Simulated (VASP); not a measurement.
## SiGe: single point with PBE

System: SiGe, a slab with vacuum.

```xyz
2
Lattice="3.9470 0.0000 0.0000 -1.9735 3.4182 0.0000 0.0000 0.0000 28.0000" Properties=species:S:1:pos:R:3 pbc="T T T"
Si    0.0000    2.2788   14.3570
Ge    1.9735    1.1394   13.6430
```

```
Program             : VASP 6.6.1
Task                : single point
Functional          : PBE
Potentials or basis : VASP PAW PBE potentials, release 64 (Si, Ge_d)
Cutoff              : 410 eV
k mesh              : 12 × 12 × 1
Occupations         : gaussian, width 0.1 eV
Spin                : no spin polarisation
```

The largest force is 0.490 eV/Å and the band gap on the k mesh is 0.01 eV.

Forces on the atoms (eV/Å):
```
Si   0.000  0.000 -0.490
Ge   0.000  0.000  0.490
```

Levels at points of the mesh, in eV from the valence-band top:
| k point | band 7 | band 8 | band 9 | band 10 | band 11 | band 12 |
| --- | --- | --- | --- | --- | --- | --- |
| (0.00, 0.00, 0.00) | -3.32 | -0.42 | -0.42 | 1.48 | 2.19 | 3.73 |
| (0.50, 0.00, 0.00) | -6.88 | -1.91 | -1.09 | 0.63 | 1.76 | 5.35 |

Run time: 2.7 min on 1 thread of Intel Xeon 8481C, with other jobs on the host, peak memory 0.41 GiB.

Caveat: semilocal functionals underestimate gaps, and a narrow one can read as zero.
